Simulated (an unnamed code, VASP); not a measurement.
Given: the input of a run of the unnamed code on CuO.

input.yaml

```yaml
crystal:
  lattice:
    - [2.375503953, -1.7359471401, 0.0]
    - [2.375503953, 1.7359471401, 0.0]
    - [-0.8718742338, 0.0, 5.1260186872]
  atoms:
    - { symbol: Cu, position: [0.0032, 0.4968, 0.0] }
    - { symbol: Cu, position: [0.4968, 0.0032, 0.5] }
    - { symbol: O, position: [0.5714, 0.4056, 0.2537] }
    - { symbol: O, position: [0.4056, 0.5714, 0.7537] }
hamiltonian:
  xc: lda
  pseudopotentials: { kind: paw }
kpoints:
  mp_grid: { grid: [10, 10, 5] }
scf:
  occupations: { method: fermi_dirac, width: 0.05 }
output:
  forces: true
  stress: true
  eigenvalues: true
```

Potentials or basis: unnamed-code PAW.

Launch:

```bash
$ dft run input.yaml --threads 2 --pin off --max-ram 5632MiB --backend cpu --events-out ev --progress --plain --runs-dir out
```

Problem. Set up the same calculation for VASP 6.6.1. Potentials there: VASP PAW LDA potentials, release 64 (Cu_sv_GW, O).

Solution. As run (the cutoff follows the program's own potentials):

File INCAR:

```
SYSTEM = CuO
ALGO = Normal
EDIFF = 1E-6
ENCUT = 820
GGA_COMPAT = .False.
ISIF = 2
ISMEAR = -1
LASPH = .True.
LCHARG = .False.
LREAL = .False.
LWAVE = .False.
NBANDS = 33
NELM = 120
PREC = Accurate
SIGMA = 0.05
```

File KPOINTS:

```
k-points
0
Gamma
  10 10 5
  0 0 0
```

POSCAR

```
CuO
1.0
    2.3755039530     -1.7359471401      0.0000000000
    2.3755039530      1.7359471401      0.0000000000
   -0.8718742338      0.0000000000      5.1260186872
Cu O
2 2
Direct
    0.0032000000      0.4968000000      0.0000000000
    0.4968000000      0.0032000000      0.5000000000
    0.5714000000      0.4056000000      0.2537000000
    0.4056000000      0.5714000000      0.7537000000
```

Potentials or basis: VASP PAW LDA potentials, release 64 (Cu_sv_GW, O).

Launch:

```console
$ cat potpaw_LDA.64/Cu_sv_GW/POTCAR potpaw_LDA.64/O/POTCAR > POTCAR
$ mpirun -np 1 vasp_std > vasp.out
```

Both were run:

|  | VASP | unnamed code | unnamed code less VASP |
| --- | --- | --- | --- |
| gap on the k mesh at the Fermi level (eV) | none | none | - |
| pressure (GPa) | -15.6 | -15.3 | +0.31 |
| traceless stress, the component that is largest in VASP (GPa) | 4.78 | 4.97 | +0.197 |
| rms of the force components (eV/Å) | 0.401 | 0.397 | -0.0036 |

LDA's correlation is that of Perdew and Zunger in VASP and of Perdew and Wang (1992) in the unnamed code. Atom by atom the forces differ by 0.015 eV/Å (rms over components). A gap of «none» marks a metal or a gap that the smearing closes.

Cost of the runs:

|  | unnamed code | VASP |
| --- | --- | --- |
| wall time | 8.6 s | not given |
| run on | 2 threads | 1 core |
| processor | Arm Neoverse V1 | Intel Xeon Platinum 8488C (Sapphire Rapids) |
| launch command | `dft run input.yaml --threads 2 --pin off --max-ram 5632MiB --backend cpu --events-out ev --progress --plain --runs-dir out` | `mpirun -np 1 vasp_std > vasp.out` |

Each run was timed once on a shared host, so it is rough. A run may also have computed things that aren't shown. The unnamed code was a development build. These times show the scale of the cost.
